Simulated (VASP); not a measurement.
# LaBi2As3 in VASP: single point with PBEsol

Aim: the single point of LaBi2As3 with PBEsol.

All numbers are computed with VASP 6.6.1; they aren't measurements. Logs are shortened: lines on timing, memory, paths and dates and some standing lists are left out, and cuts for length are marked.

### Step 1. The cell of the first run

The typed cell holds 6 atoms: a = 5.213 Å, b = 5.215 Å, c = 6.227 Å, α = 89.98°, β = 90.00°, γ = 119.99°.

### Step 2. Single point, PBEsol

The input, INCAR:

```
SYSTEM = LaBi2As3
PREC = Accurate ; ENCUT = 510
EDIFF = 1E-6 ; ISMEAR = -1
SIGMA = 0.05 ; LREAL = .FALSE.
LASPH = .TRUE. ; NELM = 200
ALGO = Normal ; ISIF = 2
LWAVE = .FALSE. ; LCHARG = .FALSE.
GGA = PS ; NBANDS = 52
GGA_COMPAT = .FALSE. ; LMAXMIX = 6
```

The input, KPOINTS:

```
regular mesh
0
G
  6 6 4
  0 0 0
```

The input, POSCAR:

```
LaBi2As3
1.0
    5.2130898865     -0.0002746002      0.0009913780
   -2.6067826564      4.5170570138      0.0016631156
   -0.0009247619     -0.0008464079      6.2270307625
La Bi As
1 2 3
Direct
    0.3362672202      0.6677572460      0.5446408204
    0.0030251867      0.0012176650      0.8662108813
    0.6694836339      0.3342739217      0.2230461963
    0.0030831486      0.0012963661      0.3941136142
    0.6694989475      0.3341994401      0.6951390036
    0.3362759647      0.6677152431      1.0446453718
```

Potentials or basis: VASP PAW PBE potentials, release 64 (La, Bi_d, As_d).

Launch:

```bash
$ cat potpaw_PBE.64/La/POTCAR potpaw_PBE.64/Bi_d/POTCAR potpaw_PBE.64/As_d/POTCAR > POTCAR
$ mpirun -np 1 vasp_std > vasp.out
```

OUTCAR:

```text
SYSTEM = LaBi2As3
   PREC = Accurate
   ENCUT = 510
   EDIFF = 1E-6
   ISMEAR = -1
   LREAL = .FALSE.
   LASPH = .TRUE.
   NELM = 200
   ISIF = 2
   GGA = PS

 ion  position               nearest neighbor table
   1  0.336  0.668  0.545-   6 3.11   6 3.11   5 3.15   4 3.15   4 3.15   5 3.15   5 3.15   4 3.15
                             3 3.62   2 3.62   2 3.62   3 3.62   2 3.62   3 3.62
   2  0.003  0.001  0.866-   4 2.94   5 3.19   5 3.19   5 3.20   6 3.21   6 3.21   6 3.21   4 3.29
                             1 3.62   1 3.62   1 3.62   3 3.74   3 3.74   3 3.74
   3  0.669  0.334  0.223-   5 2.94   4 3.19   4 3.19   4 3.20   6 3.21   6 3.21   6 3.21   5 3.29
                             1 3.62   1 3.62   1 3.62   2 3.74   2 3.74   2 3.74
   4  0.003  0.001  0.394-   2 2.94   1 3.15   1 3.15   1 3.15   3 3.19   3 3.19   3 3.20   2 3.29

   5  0.669  0.334  0.695-   3 2.94   1 3.15   1 3.15   1 3.15   2 3.19   2 3.19   2 3.20   3 3.29

   6  0.336  0.668  0.045-   1 3.11   1 3.11   3 3.21   2 3.21   3 3.21   2 3.21   2 3.21   3 3.21

  LATTYP: Found a triclinic cell.
 ALAT       =     5.2148027571
 B/A-ratio  =     0.9996715563
 C/A-ratio  =     1.1941066956
 COS(alpha) =     0.0000416704
 COS(beta)  =     0.0003170770
 COS(gamma) =     0.4997446468

  Lattice vectors:

 A1 = (  -2.6063072301,  -4.5167824136,  -0.0026544936)
 A2 = (  -5.2130898865,   0.0002746002,  -0.0009913780)
 A3 = (   0.0009247619,   0.0008464079,  -6.2270307625)

Analysis of symmetry for initial positions (statically):
=====================================================================
 Subroutine PRICEL returns:
 Original cell was already a primitive cell.

 Routine SETGRP: Setting up the symmetry group for a
 triclinic supercell.

 Subroutine GETGRP returns: Found  1 space group operations
 (whereof  1 operations were pure point group operations)
 out of a pool of  2 trial point group operations.

The static configuration has the point symmetry C_1 .

Analysis of symmetry for dynamics (positions and initial velocities):
=====================================================================
 Subroutine PRICEL returns:
 Original cell was already a primitive cell.

 Routine SETGRP: Setting up the symmetry group for a
 triclinic supercell.

 Subroutine GETGRP returns: Found  1 space group operations
 (whereof  1 operations were pure point group operations)
 out of a pool of  2 trial point group operations.

The dynamic configuration has the point symmetry C_1 .

 Subroutine INISYM returns: Found  1 space group operations
 (whereof  1 operations are pure point group operations),
 and found     1 'primitive' translations

----------------------------------------------------------------------------------------

                                     Primitive cell

  volume of cell :     146.6286

  direct lattice vectors                    reciprocal lattice vectors
     5.213089886 -0.000274600  0.000991378     0.191830638  0.110704980  0.000043536
    -2.606782656  4.517057014  0.001663116     0.000011656  0.221389797  0.000030094
    -0.000924762 -0.000846408  6.227030763    -0.000030544 -0.000076754  0.160590166

  length of vectors
     5.213089988  5.215277811  6.227030889     0.221482704  0.221389799  0.160590188

  position of ions in fractional coordinates (direct lattice)
     0.336267220  0.667757246  0.544640820
     0.003025187  0.001217665  0.866210881
     0.669483634  0.334273922  0.223046196
     0.003083149  0.001296366  0.394113614
     0.669498948  0.334199440  0.695139004
     0.336275965  0.667715243  0.044645372

  ion indices of the primitive-cell ions
   primitive index   ion index
                 1           1
                 2           2
                 3           3
                 4           4
                 5           5
                 6           6

----------------------------------------------------------------------------------------

 KPOINTS: regular mesh

Automatic generation of k-mesh.
 Grid dimensions read from file:
 generate k-points for:    6    6    4

 Generating k-lattice:

  Cartesian coordinates                     Fractional coordinates (reciprocal lattice)
     0.031971773  0.018450830  0.000007256     0.166666667  0.000000000  0.000000000
     0.000001943  0.036898299  0.000005016     0.000000000  0.166666667  0.000000000
    -0.000007636 -0.000019188  0.040147542     0.000000000 -0.000000000  0.250000000

  Length of vectors
     0.036913784  0.036898300  0.040147547

  Shift w.r.t. Gamma in fractional coordinates (k-lattice)
     0.000000000  0.000000000  0.000000000

 Subroutine IBZKPT returns following result:
 ===========================================

 Found     76 irreducible k-points:

 Following reciprocal coordinates:
            Coordinates               Weight
  0.000000  0.000000  0.000000      1.000000
  0.166667  0.000000  0.000000      2.000000
  0.333333  0.000000  0.000000      2.000000
  0.500000  0.000000  0.000000      1.000000
 -0.000000  0.166667  0.000000      2.000000
  0.166667  0.166667  0.000000      2.000000
[... 16 lines left out ...]
  0.333333  0.000000  0.250000      2.000000
  0.500000  0.000000  0.250000      2.000000
 [... further k-points ...]
   k-points           NKPTS =     76   k-points in BZ     NKDIM =     76   number of bands    NBANDS=     52
   number of dos      NEDOS =    301   number of ions     NIONS =      6
   total plane-waves  NPLWV =  76800
   dimension x,y,z NGX =    40 NGY =   40 NGZ =   48
   dimension x,y,z NGXF=    80 NGYF=   80 NGZF=   96
   ions per type =               1   2   3
   NGX,Y,Z   is equivalent  to a cutoff of  12.76, 12.75, 12.81 a.u.
   NGXF,Y,Z  is equivalent  to a cutoff of  25.51, 25.50, 25.63 a.u.
 SYSTEM =  LaBi2As3
   PREC   = accura    normal or accurate (medium, high low for compatibility)
   ISTART =      0    job   : 0-new  1-cont  2-samecut
   ICHARG =      2    charge: 1-file 2-atom 10-const
   ISPIN  =      1    spin polarized calculation?
   LNONCOLLINEAR =      F non collinear calculations
   LSORBIT =      F    spin-orbit coupling
   LASPH  =      T    aspherical Exc in radial PAW
   ENCUT  =  510.0 eV  37.48 Ry    6.12 a.u.   9.60  9.60 11.47*2*pi/ulx,y,z
   NELM   =    200;   NELMIN=  2; NELMDL= -5     # of ELM steps
   EDIFF  = 0.1E-05   stopping-criterion for ELM
   LREAL  =      F    real-space projection
   EDIFFG = 0.1E-04   stopping-criterion for IOM
   NSW    =      0    number of steps for IOM
   IBRION =     -1    ionic relax: 0-MD 1-quasi-New 2-CG
   NFREE  =      0    steps in history (QN), initial steepest desc. (CG)
   ISIF   =      2    stress and relaxation
   ISYM   =      2    0-nonsym 1-usesym 2-fastsym
   POTIM  = 0.5000    time-step for ionic-motion
   TEBEG  =    0.0;   TEEND  =   0.0 temperature during run
   PSTRESS=    0.0 pullay stress
   NELECT =      86.0000    total number of electrons
   NUPDOWN=      -1.0000    fix difference up-down
   EMIN   =  10.00;   EMAX   =-10.00  energy-range for DOS
   EFERMI =   0.00;   METHOD = LEGACY
   ISMEAR =    -1;   SIGMA  =   0.05  broadening in eV -4-tet -1-fermi 0-gaus
   EFERMI_NEDOS =   21; number of points for ismear=-14 and -15
   IALGO  =     38    algorithm
   IMIX   =      4    mixing-type and parameters
     AMIX     =   0.40;   BMIX     =  1.00
     AMIX_MAG =   1.60;   BMIX_MAG =  1.00
  volume/ion in A,a.u.               =      24.44       164.92
  Fermi-wavevector in a.u.,A,eV,Ry     =   1.370360  2.589605 25.550209  1.877887
  Thomas-Fermi vector in A             =   2.496153
   LORBIT       =      0    0 simple, 1 ext, 2 COOP (PROOUT), +10 PAW based schemes
   GGA     = PS    functional components
   LHFCALC =     F    Hartree Fock is set to
   AEXX    =    0.0000 exact exchange contribution
   IVDW    =     0    specifies the selected vdW correction
   LEPSILON=     F    determine dielectric tensor
   LRPA    =     F    only Hartree local field effects (RPA)
 non-spin polarized calculation
  energy-cutoff  :      510.00
  volume of cell :      146.63
 maximum number of plane-waves:      3874
 NGX is ok and might be reduce to    40

 number of electron      86.0000009 magnetization

 Free energy of the ion-electron system (eV)
  ---------------------------------------------------
  ext. energy  EPLUGINS =         0.00000000
  ---------------------------------------------------
  free energy    TOTEN  =       -31.35226225 eV

  energy without entropy =      -31.33139944  energy(sigma->0) =      -31.34183085

 E-fermi :   6.9516     XC(G=0): -11.0269

 val. band max:        6.9376550707   @ k =   0.5000   0.0000   0.0000
 cond. band min:       6.9550337293   @ k =   0.5000   0.0000   0.5000
 fundamental gap:      0.0173786586
 Fermi energy:         6.9515709880

 k-point     1 :       0.0000    0.0000    0.0000
  band No.  band energies     occupation
      1     -28.4263      2.00000
      2     -28.4263      2.00000
      3     -28.3402      2.00000
      4     -28.3401      2.00000
      5     -28.3201      2.00000
      6     -28.2966      2.00000
[... 44 lines left out ...]
     51       9.5764      0.00000
     52       9.7427      0.00000

 k-point     2 :       0.1667    0.0000    0.0000
  band No.  band energies     occupation
      1     -28.4263      2.00000
      2     -28.4263      2.00000
      3     -28.3402      2.00000
      4     -28.3401      2.00000
      5     -28.3201      2.00000
      6     -28.2966      2.00000
[... 44 lines left out ...]
     51       9.5467      0.00000
     52       9.7103      0.00000

 k-point     3 :       0.3333    0.0000    0.0000
  band No.  band energies     occupation
      1     -28.4263      2.00000
      2     -28.4263      2.00000
      3     -28.3402      2.00000
      4     -28.3401      2.00000
      5     -28.3201      2.00000
      6     -28.2963      2.00000
[... 44 lines left out ...]
     51       9.6832      0.00000
     52       9.7303      0.00000
[... 1046 lines left out ...]
 k-point    23 :       0.3333    0.0000    0.2500
  band No.  band energies     occupation
      1     -28.4263      2.00000
      2     -28.4263      2.00000
      3     -28.3402      2.00000
      4     -28.3401      2.00000
      5     -28.3198      2.00000
      6     -28.2963      2.00000
[... 44 lines left out ...]
     51       9.5536      0.00000
     52       9.6446      0.00000

 k-point    24 :       0.5000    0.0000    0.2500
  band No.  band energies     occupation
      1     -28.4263      2.00000
      2     -28.4263      2.00000
      3     -28.3402      2.00000
      4     -28.3401      2.00000
      5     -28.3198      2.00000
      6     -28.2961      2.00000
[... 44 lines left out ...]
     51       9.5613      0.00000
     52       9.6948      0.00000

 [... further k-points ...]

------------------------ aborting loop because EDIFF is reached ----------------------------------------

  FORCE on cell =-STRESS in cart. coord.  units (eV):
  Direction    XX          YY          ZZ          XY          YZ          ZX
  --------------------------------------------------------------------------------------
  -------------------------------------------------------------------------------------
  Total        0.0760401      0.0715685      0.0317861      0.0005951     -0.0009919     -0.0000789
  in kB        0.8308725      0.7820128      0.3473194      0.0065022     -0.0108380     -0.0008617
  external PRESSURE =       0.6534016 kB  Pullay stress =       0.0000000 kB

 VOLUME and BASIS-vectors are now :
 -----------------------------------------------------------------------------
  energy-cutoff  :      510.00
  volume of cell :      146.63
      direct lattice vectors                 reciprocal lattice vectors
     5.213089886 -0.000274600  0.000991378     0.191830638  0.110704980  0.000043536
    -2.606782656  4.517057014  0.001663116     0.000011656  0.221389797  0.000030094
    -0.000924762 -0.000846408  6.227030763    -0.000030544 -0.000076754  0.160590166

 POSITION                                       TOTAL-FORCE (eV/Angst)
 -----------------------------------------------------------------------------------
      0.01179      3.01574      3.39294         0.000226     -0.000064     -0.000650
      0.01180      0.00477      5.39393        -0.000751     -0.001111      0.006531
      2.61849      1.50956      1.39014         0.000724      0.001071     -0.006235
      0.01233      0.00552      2.45416         0.000365     -0.001031     -0.001390
      2.61833      1.50883      4.32987        -0.000486      0.000819      0.003259
      0.01241      3.01598      0.27945        -0.000078      0.000316     -0.001515
 -----------------------------------------------------------------------------------
    total drift:                               -0.000366     -0.000050      0.001842

  FREE ENERGIE OF THE ION-ELECTRON SYSTEM (eV)
  ---------------------------------------------------
  free  energy   TOTEN  =       -31.3522622461 eV

  energy  without entropy=      -31.3313994446  energy(sigma->0) =      -31.34183085
```

It took 16 min on 1 thread of Intel Xeon Platinum 8259CL at 2.50GHz (Skylake/Cascade Lake), shared host; peak memory 0.63 GiB.

Results:

```
Free energy            : -31.3523 eV
Pressure               : 0.1 GPa
Largest force          : 0.007 eV/Å
Band gap on the k mesh : zero (bands 43 and 44 overlap by 1.14 eV)
```

Forces in eV/Å, atoms in the order of the input:
```
La   0.000  0.000 -0.001
Bi  -0.001 -0.001  0.007
Bi   0.001  0.001 -0.006
As   0.000 -0.001 -0.001
As   0.000  0.001  0.003
As   0.000  0.000 -0.002
```

Levels at points of the mesh, in eV from the Fermi level:
| k point | band 41 | band 42 | band 43 | band 44 | band 45 | band 46 |
| --- | --- | --- | --- | --- | --- | --- |
| (0.00, 0.00, 0.00) | -1.12 | -1.11 | -0.83 | -0.83 | -0.69 | 1.73 |
| (0.50, 0.00, 0.00) | -1.12 | -0.27 | -0.01 | 0.67 | 1.83 | 1.90 |
| (0.00, 0.50, 0.00) | -1.12 | -0.27 | -0.01 | 0.67 | 1.83 | 1.89 |
| (0.50, 0.50, 0.00) | -1.12 | -0.27 | -0.01 | 0.67 | 1.83 | 1.90 |
| (0.00, 0.00, 0.50) | -2.61 | -1.56 | -0.71 | 0.39 | 0.40 | 0.83 |
| (0.50, 0.00, 0.50) | -0.73 | -0.62 | -0.46 | 0.00 | 0.56 | 1.42 |
| (0.00, 0.50, 0.50) | -0.72 | -0.62 | -0.46 | 0.00 | 0.56 | 1.42 |
| (0.50, 0.50, 0.50) | -0.73 | -0.62 | -0.46 | 0.00 | 0.56 | 1.42 |

Caveat: the PAW data sets were made with another functional, which shifts forces and pressure a little; spin-orbit coupling is left out, which moves the levels of the heavy elements.
